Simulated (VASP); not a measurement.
# AcSiRu (P-6m2) in VASP: single point with PBEsol

Aim: the single point of AcSiRu with PBEsol.

Program: VASP 6.6.1. These are calculated values, not measurements. Logs are shortened: lines on timing, memory, paths and dates and some standing lists are left out, and cuts for length are marked.

## (1) The cell of the first run

The structure is hexagonal, space group P-6m2 (No. 187). The conventional cell has a = 4.130 Å, b = 4.130 Å, c = 4.582 Å, α = 90.00°, β = 90.00°, γ = 120.00°. Ac (site symmetry -6m2) has 6 Ru at 3.31 Å and 6 Si at 3.31 Å and 6 Ac at 4.13 Å within 4.3 Å. Ru (site symmetry -6m2) has 3 Si at 2.38 Å within 3.1 Å. Within 3.1 Å of Si (site symmetry -6m2) lie 3 Ru at 2.38 Å.

## (2) Single point, PBEsol

The input, POSCAR:

```
AcSiRu
1.0
    4.1297189122      0.0000000000      0.0000000000
   -2.0648594561      3.5764414884      0.0000000000
    0.0000000000      0.0000000000      4.5823141536
Ac Ru Si
1 1 1
Direct
    0.0000000000      0.0000000000      0.0000000000
    0.6666666667      0.3333333333      0.5000000000
    0.3333333333      0.6666666667      0.5000000000
```

The input, INCAR.step1:

```
ALGO = Normal
EDIFF = 1E-6
ENCUT = 520
GGA = PS
ISIF = 2
ISMEAR = 0
LASPH = True
LCHARG = True
LMAXMIX = 6
LREAL = False
LWAVE = False
NBANDS = 22
NELM = 100
PREC = Accurate
SIGMA = 0.05
```

The input, KPOINTS.step1:

```
k-points
0
Gamma
  8 8 8
```

The input, INCAR.step2:

```
ALGO = Normal
EDIFF = 1E-6
ENCUT = 520
GGA = PS
ICHARG = 11
ISIF = 2
ISMEAR = -5
LASPH = True
LCHARG = False
LMAXMIX = 6
LORBIT = 11
LREAL = False
LWAVE = False
NBANDS = 22
NEDOS = 1001
NELM = 100
PREC = Accurate
SIGMA = 0.05
```

The input, KPOINTS.step2:

```
k-points
0
Gamma
  12 12 12
```

Potentials or basis: VASP PAW PBE potentials, release 64 (Ac, Ru_pv, Si).

Run with:

```console
> cat potpaw_PBE.64/Ac/POTCAR potpaw_PBE.64/Ru_pv/POTCAR potpaw_PBE.64/Si/POTCAR > POTCAR
> cp INCAR.step1 INCAR
> cp KPOINTS.step1 KPOINTS
> mpirun -np 1 vasp_std > vasp.out
> cp INCAR.step2 INCAR
> cp KPOINTS.step2 KPOINTS
> mpirun -np 1 vasp_std > vasp.out
```

OUTCAR:

```text
EDIFF = 1E-6
   ENCUT = 520
   GGA = PS
   ICHARG = 11
   ISIF = 2
   ISMEAR = -5
   LASPH = True
   LORBIT = 11
   LREAL = False
   NELM = 100
   PREC = Accurate

 ion  position               nearest neighbor table
   1  0.000  0.000  0.000-   2 3.31   3 3.31   2 3.31   3 3.31   3 3.31   3 3.31   2 3.31   2 3.31
                             2 3.31   2 3.31   3 3.31   3 3.31
   2  0.667  0.333  0.500-   3 2.38   3 2.38   3 2.38   1 3.31   1 3.31   1 3.31   1 3.31   1 3.31
                             1 3.31
   3  0.333  0.667  0.500-   2 2.38   2 2.38   2 2.38   1 3.31   1 3.31   1 3.31   1 3.31   1 3.31
                             1 3.31

  LATTYP: Found a hexagonal cell.
 ALAT       =     4.1297189122
 C/A-ratio  =     1.1095946845

  Lattice vectors:

 A1 = (   4.1297189122,   0.0000000000,   0.0000000000)
 A2 = (  -2.0648594561,   3.5764414884,   0.0000000000)
 A3 = (   0.0000000000,   0.0000000000,   4.5823141536)

Analysis of symmetry for initial positions (statically):
=====================================================================
 Subroutine PRICEL returns:
 Original cell was already a primitive cell.

 Routine SETGRP: Setting up the symmetry group for a
 hexagonal supercell.

 Subroutine GETGRP returns: Found 12 space group operations
 (whereof 12 operations were pure point group operations)
 out of a pool of 24 trial point group operations.

The static configuration has the point symmetry D_3h.

Analysis of symmetry for dynamics (positions and initial velocities):
=====================================================================
 Subroutine PRICEL returns:
 Original cell was already a primitive cell.

 Routine SETGRP: Setting up the symmetry group for a
 hexagonal supercell.

 Subroutine GETGRP returns: Found 12 space group operations
 (whereof 12 operations were pure point group operations)
 out of a pool of 24 trial point group operations.

The dynamic configuration has the point symmetry D_3h.

 Subroutine INISYM returns: Found 12 space group operations
 (whereof 12 operations are pure point group operations),
 and found     1 'primitive' translations

----------------------------------------------------------------------------------------

                                     Primitive cell

  volume of cell :      67.6794

[... 91 lines left out ...]
   NELM   =    100;   NELMIN=  2; NELMDL=  0     # of ELM steps
   EDIFF  = 0.1E-05   stopping-criterion for ELM
   LREAL  =      F    real-space projection
   EDIFFG = 0.1E-04   stopping-criterion for IOM
   NSW    =      0    number of steps for IOM
   IBRION =     -1    ionic relax: 0-MD 1-quasi-New 2-CG
   NFREE  =      0    steps in history (QN), initial steepest desc. (CG)
   ISIF   =      2    stress and relaxation
   ISYM   =      2    0-nonsym 1-usesym 2-fastsym
   POTIM  = 0.5000    time-step for ionic-motion
   TEBEG  =    0.0;   TEEND  =   0.0 temperature during run
   PSTRESS=    0.0 pullay stress
   NELECT =      29.0000    total number of electrons
   NUPDOWN=      -1.0000    fix difference up-down
   EMIN   =  10.00;   EMAX   =-10.00  energy-range for DOS
   EFERMI =   0.00;   METHOD = LEGACY
   ISMEAR =    -5;   SIGMA  =   0.05  broadening in eV -4-tet -1-fermi 0-gaus
   EFERMI_NEDOS =   21; number of points for ismear=-14 and -15
   IALGO  =     38    algorithm
   IMIX   =      4    mixing-type and parameters
     AMIX     =   0.40;   BMIX     =  1.00
     AMIX_MAG =   1.60;   BMIX_MAG =  1.00
  volume/ion in A,a.u.               =      22.56       152.24
  Fermi-wavevector in a.u.,A,eV,Ry     =   1.234209  2.332317 20.725368  1.523272
  Thomas-Fermi vector in A             =   2.368908
   LORBIT       =     11    0 simple, 1 ext, 2 COOP (PROOUT), +10 PAW based schemes
   GGA     = PS    functional components
   LHFCALC =     F    Hartree Fock is set to
   AEXX    =    0.0000 exact exchange contribution
   IVDW    =     0    specifies the selected vdW correction
   LEPSILON=     F    determine dielectric tensor
   LRPA    =     F    only Hartree local field effects (RPA)
 non-spin polarized calculation
 Fermi weights with tetrahedron method with Bloechl corrections
  energy-cutoff  :      520.00
  volume of cell :       67.68
 maximum number of plane-waves:      1859
 NGX is ok and might be reduce to    32

 number of electron      29.0000003 magnetization

 Free energy of the ion-electron system (eV)
  ---------------------------------------------------
  ext. energy  EPLUGINS =         0.00000000
  ---------------------------------------------------
  free energy    TOTEN  =       -21.94277447 eV

  energy without entropy =      -21.94277447  energy(sigma->0) =      -21.94277447

 E-fermi :   8.3632     XC(G=0): -11.1255

 val. band max:        8.3496050846   @ k =   0.3333   0.0000   0.3333
 cond. band min:       8.3484258959   @ k =   0.1667   0.1667   0.2500
 fundamental gap:     -0.0011791887
 Fermi energy:         8.3631719347

 k-point     1 :       0.0000    0.0000    0.0000
  band No.  band energies     occupation
      1     -33.7525      2.00000
      2     -33.7525      2.00000
      3     -33.5199      2.00000
      4     -26.3834      2.00000
      5      -6.2390      2.00000
      6      -5.9334      2.00000
[... 589 lines left out ...]
     21      13.0830      0.00000
     22      13.9686      0.00000

 [... further k-points ...]
[... 5 lines left out ...]
  --------------------------------------------------------------------------------------
  -------------------------------------------------------------------------------------
  Total        0.2165623      0.2165623      0.1987520      0.0000000     -0.0000000      0.0000000
  in kB        5.1266899      5.1266899      4.7050645      0.0000000     -0.0000000      0.0000000
  external PRESSURE =       4.9861481 kB  Pullay stress =       0.0000000 kB

 VOLUME and BASIS-vectors are now :
 -----------------------------------------------------------------------------
  energy-cutoff  :      520.00
  volume of cell :       67.68
      direct lattice vectors                 reciprocal lattice vectors
     4.129718912  0.000000000  0.000000000     0.242147231  0.139803769  0.000000000
    -2.064859456  3.576441488  0.000000000     0.000000000  0.279607538  0.000000000
     0.000000000  0.000000000  4.582314154     0.000000000  0.000000000  0.218230345

 POSITION                                       TOTAL-FORCE (eV/Angst)
 -----------------------------------------------------------------------------------
      0.00000      0.00000      0.00000        -0.000000     -0.000000      0.000000
      2.06486      1.19215      2.29116         0.000000     -0.000000      0.000000
     -0.00000      2.38429      2.29116        -0.000000      0.000000      0.000000
 -----------------------------------------------------------------------------------
    total drift:                               -0.004238      0.002447      0.000000

  FREE ENERGIE OF THE ION-ELECTRON SYSTEM (eV)
  ---------------------------------------------------
  free  energy   TOTEN  =       -21.9427744678 eV

  energy  without entropy=      -21.9427744678  energy(sigma->0) =      -21.94277447

 total charge

# of ion       s       p       d       f       tot
--------------------------------------------------
    1        2.087   5.581   0.609   0.110   8.386
    2        0.406   6.173   6.226   0.000  12.805
    3        0.782   0.894   0.000   0.000   1.675
--------------------------------------------------
tot          3.274  12.648   6.834   0.110  22.866
```

OSZICAR.step1:

```text
N       E                     dE             d eps       ncg     rms          rms(c)
DAV:   1     0.271749615107E+03    0.27175E+03   -0.13619E+04  2240   0.124E+03
DAV:   2     0.202322914001E+01   -0.26973E+03   -0.26158E+03  2216   0.360E+02
DAV:   3    -0.213971842837E+02   -0.23420E+02   -0.22342E+02  3256   0.946E+01
DAV:   4    -0.226326816906E+02   -0.12355E+01   -0.12293E+01  3890   0.230E+01
DAV:   5    -0.226546517517E+02   -0.21970E-01   -0.21957E-01  2988   0.245E+00    0.196E+01
DAV:   6    -0.222877367163E+02    0.36692E+00   -0.49353E+00  2716   0.129E+01    0.916E+00
DAV:   7    -0.221376068661E+02    0.15013E+00   -0.38848E+00  2916   0.110E+01    0.907E+00
DAV:   8    -0.219490484882E+02    0.18856E+00   -0.97178E-01  2696   0.648E+00    0.152E+00
DAV:   9    -0.219499631050E+02   -0.91462E-03   -0.41617E-02  3096   0.138E+00    0.361E-01
DAV:  10    -0.219492668949E+02    0.69621E-03   -0.55320E-03  2794   0.468E-01    0.116E-01
DAV:  11    -0.219492263061E+02    0.40589E-04   -0.39771E-04  3100   0.157E-01    0.280E-02
DAV:  12    -0.219492266033E+02   -0.29723E-06   -0.21781E-05  3474   0.274E-02    0.123E-02
DAV:  13    -0.219492253879E+02    0.12155E-05   -0.26902E-06  2316   0.115E-02    0.312E-03
DAV:  14    -0.219492253479E+02    0.39930E-07   -0.29077E-07  1910   0.388E-03
   1 F= -.21949225E+02 E0= -.21945876E+02  d E =-.669926E-02
```

Run time: 2.4 min. Hardware: 1 thread of Intel Xeon Platinum 8259CL at 2.50GHz (Skylake/Cascade Lake), shared host; peak memory 0.38 GiB.

Results:

```
Valence electrons inside the program's atomic spheres : Ac 8.39; Ru 12.80; Si 1.68
```

Caveat: the PAW data sets were made with another functional, which shifts forces and pressure a little; spin-orbit coupling is left out, which moves the levels of the heavy elements.
